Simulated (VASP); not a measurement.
# TeP3 (Cmm2) in VASP: notebook

Runs on TeP3. Level: PBE. Tasks: single point, relaxation of cell and atoms.

Everything below comes from runs of VASP 6.6.1. Logs are shortened: lines on timing, memory, paths and dates and some standing lists are left out, and cuts for length are marked.

## 1. The cell of the first run

The structure is orthorhombic, space group Cmm2 (No. 35). The conventional cell has a = 5.856 Å, b = 6.812 Å, c = 5.035 Å, α = 90.00°, β = 90.00°, γ = 90.00°. Within 3.5 Å of Te (site symmetry mm2) lie 6 P at 2.52 to 3.42 Å. P (site symmetry m) has 3 P at 2.20 to 2.93 Å and 1 Te at 2.52 Å within 3.0 Å. Within 3.0 Å of P (site symmetry mm2) lie 2 P at 2.20 Å and 2 Te at 2.94 Å.

The cell was generated, and may not be a known phase.

## 2. Single point, PBE

The input, INCAR:

```
PREC = Accurate
ENCUT = 520
EDIFF = 1E-7
ISMEAR = 0
SIGMA = 0.1
LREAL = F
LASPH = T
NELM = 100
ALGO = Normal
ISIF = 2
LWAVE = F
LCHARG = F
GGA = PE
NBANDS = 18
```

The input, KPOINTS:

```
regular mesh
0
Gamma
  4 4 4
```

The input, POSCAR:

```
TeP3
1.0
    2.9278904482     -3.4059668511      0.0000000000
    2.9278904482      3.4059668511      0.0000000000
    0.0000000000      0.0000000000      5.0347249359
Te P
1 3
Direct
    0.5000000000      0.5000000000      0.3541734415
    0.2383979806      0.7616020194      0.7092744191
    0.7616020194      0.2383979806      0.7092744191
    0.0000000000      0.0000000000      0.4158494763
```

Potentials or basis: VASP PAW PBE potentials, release 64 (Te, P).

Started as:

```sh
$ cat potpaw_PBE.64/Te/POTCAR potpaw_PBE.64/P/POTCAR > POTCAR
$ mpirun -np 1 vasp_std > vasp.out
```

OUTCAR:

```text
PREC = Accurate
   ENCUT = 520
   EDIFF = 1E-7
   ISMEAR = 0
   LREAL = F
   LASPH = T
   NELM = 100
   ISIF = 2
   GGA = PE

 ion  position               nearest neighbor table
   1  0.500  0.500  0.354-   2 2.52   3 2.52   4 2.94   4 2.94
   2  0.238  0.762  0.709-   4 2.20   1 2.52   3 2.93   3 2.93
   3  0.762  0.238  0.709-   4 2.20   1 2.52   2 2.93   2 2.93
   4  0.000  0.000  0.416-   2 2.20   3 2.20   1 2.94   1 2.94

  LATTYP: Found a base centered orthorhombic cell.
 ALAT       =     5.8557808964
 B/A-ratio  =     1.1632835693
 C/A-ratio  =     0.8597871104

  Lattice vectors:

 A1 = (   2.9278904482,  -3.4059668511,   0.0000000000)
 A2 = (   2.9278904482,   3.4059668511,   0.0000000000)
 A3 = (   0.0000000000,   0.0000000000,   5.0347249359)

Analysis of symmetry for initial positions (statically):
=====================================================================
 Subroutine PRICEL returns:
 Original cell was already a primitive cell.

 Routine SETGRP: Setting up the symmetry group for a
 base centered orthorhombic supercell.

 Subroutine GETGRP returns: Found  4 space group operations
 (whereof  4 operations were pure point group operations)
 out of a pool of  8 trial point group operations.

The static configuration has the point symmetry C_2v.

Analysis of symmetry for dynamics (positions and initial velocities):
=====================================================================
 Subroutine PRICEL returns:
 Original cell was already a primitive cell.

 Routine SETGRP: Setting up the symmetry group for a
 base centered orthorhombic supercell.

 Subroutine GETGRP returns: Found  4 space group operations
 (whereof  4 operations were pure point group operations)
 out of a pool of  8 trial point group operations.

The dynamic configuration has the point symmetry C_2v.

 Subroutine INISYM returns: Found  4 space group operations
 (whereof  4 operations are pure point group operations),
 and found     1 'primitive' translations

----------------------------------------------------------------------------------------

                                     Primitive cell

  volume of cell :     100.4156
[... 84 lines left out ...]
   LNONCOLLINEAR =      F non collinear calculations
   LSORBIT =      F    spin-orbit coupling
   LASPH  =      T    aspherical Exc in radial PAW
   ENCUT  =  520.0 eV  38.22 Ry    6.18 a.u.   8.35  8.35  9.36*2*pi/ulx,y,z
   NELM   =    100;   NELMIN=  2; NELMDL= -5     # of ELM steps
   EDIFF  = 0.1E-06   stopping-criterion for ELM
   LREAL  =      F    real-space projection
   EDIFFG = 0.1E-05   stopping-criterion for IOM
   NSW    =      0    number of steps for IOM
   IBRION =     -1    ionic relax: 0-MD 1-quasi-New 2-CG
   NFREE  =      0    steps in history (QN), initial steepest desc. (CG)
   ISIF   =      2    stress and relaxation
   ISYM   =      2    0-nonsym 1-usesym 2-fastsym
   POTIM  = 0.5000    time-step for ionic-motion
   TEBEG  =    0.0;   TEEND  =   0.0 temperature during run
   PSTRESS=    0.0 pullay stress
   NELECT =      21.0000    total number of electrons
   NUPDOWN=      -1.0000    fix difference up-down
   EMIN   =  10.00;   EMAX   =-10.00  energy-range for DOS
   EFERMI =   0.00;   METHOD = LEGACY
   ISMEAR =     0;   SIGMA  =   0.10  broadening in eV -4-tet -1-fermi 0-gaus
   EFERMI_NEDOS =   21; number of points for ismear=-14 and -15
   IALGO  =     38    algorithm
   IMIX   =      4    mixing-type and parameters
     AMIX     =   0.40;   BMIX     =  1.00
     AMIX_MAG =   1.60;   BMIX_MAG =  1.00
  volume/ion in A,a.u.               =      25.10       169.41
  Fermi-wavevector in a.u.,A,eV,Ry     =   0.971734  1.836312 12.847544  0.944268
  Thomas-Fermi vector in A             =   2.101976
   LORBIT       =      0    0 simple, 1 ext, 2 COOP (PROOUT), +10 PAW based schemes
   GGA     = PE    functional components
   LHFCALC =     F    Hartree Fock is set to
   AEXX    =    0.0000 exact exchange contribution
   IVDW    =     0    specifies the selected vdW correction
   LEPSILON=     F    determine dielectric tensor
   LRPA    =     F    only Hartree local field effects (RPA)
 non-spin polarized calculation
 Gauss-broadening in eV      SIGMA  =   0.10
  energy-cutoff  :      520.00
  volume of cell :      100.42
 maximum number of plane-waves:      2725
 NGX is ok and might be reduce to    36

 number of electron      21.0000000 magnetization

 Free energy of the ion-electron system (eV)
  ---------------------------------------------------
  ext. energy  EPLUGINS =         0.00000000
  ---------------------------------------------------
  free energy    TOTEN  =       -18.12851389 eV

  energy without entropy =      -18.12393024  energy(sigma->0) =      -18.12622207

 E-fermi :   5.5538     XC(G=0):  -9.0625

 val. band max:        5.5395577996   @ k =   0.5000   0.0000   0.5000
 cond. band min:       5.5749665000   @ k =   0.5000   0.5000   0.0000
 fundamental gap:      0.0354087004
 Fermi energy:         5.5538208540

 k-point     1 :       0.0000    0.0000    0.0000
  band No.  band energies     occupation
      1      -9.4015      2.00000
      2      -5.1435      2.00000
      3      -4.3689      2.00000
      4      -2.9812      2.00000
      5       0.8145      2.00000
      6       0.9930      2.00000
[... 418 lines left out ...]
      5      -1.1074      2.00000
      6      -0.0760      2.00000
[... 10 lines left out ...]
     17      12.1139      0.00000
     18      12.2047      0.00000

------------------------ aborting loop because EDIFF is reached ----------------------------------------

  FORCE on cell =-STRESS in cart. coord.  units (eV):
  Direction    XX          YY          ZZ          XY          YZ          ZX
  --------------------------------------------------------------------------------------
  -------------------------------------------------------------------------------------
  Total        0.1461255     -0.0280359     -0.1084132      0.0000000      0.0000000      0.0000000
  in kB        2.3315017     -0.4473257     -1.7297834      0.0000000      0.0000000      0.0000000
  external PRESSURE =       0.0514642 kB  Pullay stress =       0.0000000 kB

 VOLUME and BASIS-vectors are now :
 -----------------------------------------------------------------------------
  energy-cutoff  :      520.00
  volume of cell :      100.42
      direct lattice vectors                 reciprocal lattice vectors
     2.927890448 -3.405966851  0.000000000     0.170771417 -0.146801194  0.000000000
     2.927890448  3.405966851  0.000000000     0.170771417  0.146801194  0.000000000
     0.000000000  0.000000000  5.034724936     0.000000000  0.000000000  0.198620583

 POSITION                                       TOTAL-FORCE (eV/Angst)
 -----------------------------------------------------------------------------------
      2.92789      0.00000      1.78317         0.000000      0.000000      0.007369
      2.92789      1.78202      3.57100        -0.000000      0.029773     -0.029695
      2.92789     -1.78202      3.57100        -0.000000     -0.029773     -0.029695
      0.00000      0.00000      2.09369        -0.000000      0.000000      0.052022
 -----------------------------------------------------------------------------------
    total drift:                               -0.000000      0.000000     -0.000204

  FREE ENERGIE OF THE ION-ELECTRON SYSTEM (eV)
  ---------------------------------------------------
  free  energy   TOTEN  =       -18.1285138909 eV

  energy  without entropy=      -18.1239302442  energy(sigma->0) =      -18.12622207
```

OSZICAR:

```text
N       E                     dE             d eps       ncg     rms          rms(c)
DAV:   1     0.791179487204E+02    0.79118E+02   -0.80927E+03   756   0.936E+02
DAV:   2    -0.131654311993E+02   -0.92283E+02   -0.89494E+02  1000   0.156E+02
DAV:   3    -0.184288022955E+02   -0.52634E+01   -0.52308E+01   980   0.396E+01
DAV:   4    -0.185063369505E+02   -0.77535E-01   -0.77500E-01  1028   0.555E+00
DAV:   5    -0.185075379589E+02   -0.12010E-02   -0.12010E-02   994   0.612E-01    0.114E+01
DAV:   6    -0.181483433870E+02    0.35919E+00   -0.86865E-01   842   0.452E+00    0.650E+00
DAV:   7    -0.181306893210E+02    0.17654E-01   -0.25307E-01   964   0.239E+00    0.257E+00
DAV:   8    -0.181281656978E+02    0.25236E-02   -0.22803E-02   948   0.855E-01    0.832E-01
DAV:   9    -0.181284432166E+02   -0.27752E-03   -0.33767E-03   874   0.330E-01    0.164E-01
DAV:  10    -0.181284526153E+02   -0.93987E-05   -0.27582E-04   972   0.927E-02    0.799E-02
DAV:  11    -0.181285049498E+02   -0.52335E-04   -0.10168E-04   860   0.564E-02    0.320E-02
DAV:  12    -0.181285092449E+02   -0.42951E-05   -0.10912E-05   970   0.182E-02    0.148E-02
DAV:  13    -0.181285133427E+02   -0.40978E-05   -0.53580E-06   828   0.127E-02    0.103E-02
DAV:  14    -0.181285136883E+02   -0.34560E-06   -0.22914E-07   924   0.286E-03    0.563E-03
DAV:  15    -0.181285138987E+02   -0.21036E-06   -0.18268E-07   746   0.235E-03    0.623E-04
DAV:  16    -0.181285138909E+02    0.77596E-08   -0.15039E-08   470   0.758E-04
   1 F= -.18128514E+02 E0= -.18126222E+02  d E =-.458365E-02
```

Run time: 36 s. Hardware: 1 thread of Intel Xeon 8481C, shared host; peak memory 0.23 GiB.

What came out:

```yaml
Free_energy: -18.1285 eV
Pressure: 0.0 GPa
Largest_force: 0.052 eV/Å
Band_gap_on_the_k_mesh: zero (an odd number of electrons rules out a gap without spin polarisation)
```

Forces in eV/Å, atoms in the order of the input:
```
Te   0.000  0.000  0.007
P    0.000  0.030 -0.030
P    0.000 -0.030 -0.030
P    0.000  0.000  0.052
```

Levels at points of the mesh, in eV from the Fermi level:
```
           k point  band 6  band 7  band 8  band 9  band 10  band 11  band 12  band 13  band 14  band 15
(0.00, 0.00, 0.00)   -4.56   -4.01   -3.43   -2.91    -2.89     0.68     0.73     1.72     2.29     3.28
(0.50, 0.00, 0.00)   -4.58   -3.77   -3.61   -3.07    -2.16     0.34     0.56     0.69     1.59     3.53
(0.50, 0.50, 0.00)   -4.76   -4.64   -2.52   -2.31    -2.19    -0.13     0.02     2.59     2.79     2.84
(0.00, 0.00, 0.50)   -3.91   -3.87   -3.72   -3.27    -1.90    -0.24     0.73     2.06     2.85     3.24
(0.50, 0.00, 0.50)   -5.34   -3.27   -3.07   -2.42    -1.76    -0.01     0.40     1.58     2.62     3.51
(0.50, 0.50, 0.50)   -5.63   -5.58   -3.00   -2.09    -0.42     1.90     2.38     2.87     3.05     3.22
```

Caveat: spin-orbit coupling is left out, which moves the levels of the heavy elements; this functional lacks dispersion, which binds layers or chains, so the pressure and a relaxed spacing across them are unreliable; an odd number of electrons without spin polarisation forces a metal; a magnetic or distorted state may lie lower.

## 3. Single point, PBE

INCAR is that of step 2.

KPOINTS is that of step 2.

POSCAR is that of step 2.

Potentials or basis: VASP PAW PBE potentials, release 64 (Te, P).

Started as:

```sh
$ cat potpaw_PBE.64/Te/POTCAR potpaw_PBE.64/P/POTCAR > POTCAR
$ mpirun -np 1 vasp_std > vasp.out
```

OUTCAR:

```text
PREC = Accurate
   ENCUT = 520
   EDIFF = 1E-7
   ISMEAR = 0
   LREAL = F
   LASPH = T
   NELM = 100
   ISIF = 2
   GGA = PE

 ion  position               nearest neighbor table
   1  0.500  0.500  0.354-   2 2.52   3 2.52   4 2.94   4 2.94
   2  0.238  0.762  0.709-   4 2.20   1 2.52   3 2.93   3 2.93
   3  0.762  0.238  0.709-   4 2.20   1 2.52   2 2.93   2 2.93
   4  0.000  0.000  0.416-   2 2.20   3 2.20   1 2.94   1 2.94

  LATTYP: Found a base centered orthorhombic cell.
[... 636 lines left out ...]
  Direction    XX          YY          ZZ          XY          YZ          ZX
  --------------------------------------------------------------------------------------
  -------------------------------------------------------------------------------------
  Total        0.1461255     -0.0280359     -0.1084132      0.0000000      0.0000000      0.0000000
  in kB        2.3315014     -0.4473267     -1.7297835      0.0000000      0.0000000      0.0000000
  external PRESSURE =       0.0514637 kB  Pullay stress =       0.0000000 kB

 VOLUME and BASIS-vectors are now :
 -----------------------------------------------------------------------------
  energy-cutoff  :      520.00
  volume of cell :      100.42
      direct lattice vectors                 reciprocal lattice vectors
     2.927890448 -3.405966851  0.000000000     0.170771417 -0.146801194  0.000000000
     2.927890448  3.405966851  0.000000000     0.170771417  0.146801194  0.000000000
     0.000000000  0.000000000  5.034724936     0.000000000  0.000000000  0.198620583

 POSITION                                       TOTAL-FORCE (eV/Angst)
 -----------------------------------------------------------------------------------
      2.92789      0.00000      1.78317         0.000000     -0.000000      0.007369
      2.92789      1.78202      3.57100        -0.000000      0.029773     -0.029695
      2.92789     -1.78202      3.57100        -0.000000     -0.029773     -0.029695
      0.00000      0.00000      2.09369         0.000000     -0.000000      0.052022
 -----------------------------------------------------------------------------------
    total drift:                               -0.000000      0.000000     -0.000204

  FREE ENERGIE OF THE ION-ELECTRON SYSTEM (eV)
  ---------------------------------------------------
  free  energy   TOTEN  =       -18.1285138908 eV

  energy  without entropy=      -18.1239302441  energy(sigma->0) =      -18.12622207
```

stdout:

```text
POSCAR found type information on POSCAR TeP
 POSCAR found :  2 types and       4 ions
 scaLAPACK will be used
 LDA part: xc-table for (Slater+PW92), standard interpolation
 POSCAR, INCAR and KPOINTS ok, starting setup
 FFT: planning ... GRIDC
 FFT: planning ... GRID_SOFT
 FFT: planning ... GRID
 WAVECAR not read
 entering main loop
```

Wall time 66 s (1 thread of Oxide Virtual Turin-like, shared host); peak memory 0.19 GiB.

What came out:

- Free energy: -18.1285 eV
- Pressure: 0.0 GPa
- Largest force: 0.052 eV/Å
- Band gap on the k mesh: zero (an odd number of electrons rules out a gap without spin polarisation)

Forces on the atoms (eV/Å):
```
Te   0.000  0.000  0.007
P    0.000  0.030 -0.030
P    0.000 -0.030 -0.030
P    0.000  0.000  0.052
```

Levels at points of the mesh, in eV from the Fermi level:
```tsv
k point	band 7	band 8	band 9	band 10	band 11	band 12	band 13	band 14
(0.00, 0.00, 0.00)	-4.01	-3.43	-2.91	-2.89	0.68	0.73	1.72	2.29
(0.50, 0.00, 0.00)	-3.77	-3.61	-3.07	-2.16	0.34	0.56	0.69	1.59
(0.50, 0.50, 0.00)	-4.64	-2.52	-2.31	-2.19	-0.13	0.02	2.59	2.79
(0.00, 0.00, 0.50)	-3.87	-3.72	-3.27	-1.90	-0.24	0.73	2.06	2.85
(0.50, 0.00, 0.50)	-3.27	-3.07	-2.42	-1.76	-0.01	0.40	1.58	2.62
(0.50, 0.50, 0.50)	-5.58	-3.00	-2.09	-0.42	1.90	2.38	2.87	3.05
```

Caveat: spin-orbit coupling is left out, which moves the levels of the heavy elements; this functional lacks dispersion, which binds layers or chains, so the pressure and a relaxed spacing across them are unreliable; an odd number of electrons without spin polarisation forces a metal; a magnetic or distorted state may lie lower.

(Continued in part 2 of 2.)

The gap in the log of VASP goes by the Fermi energy; the results here count the filled bands.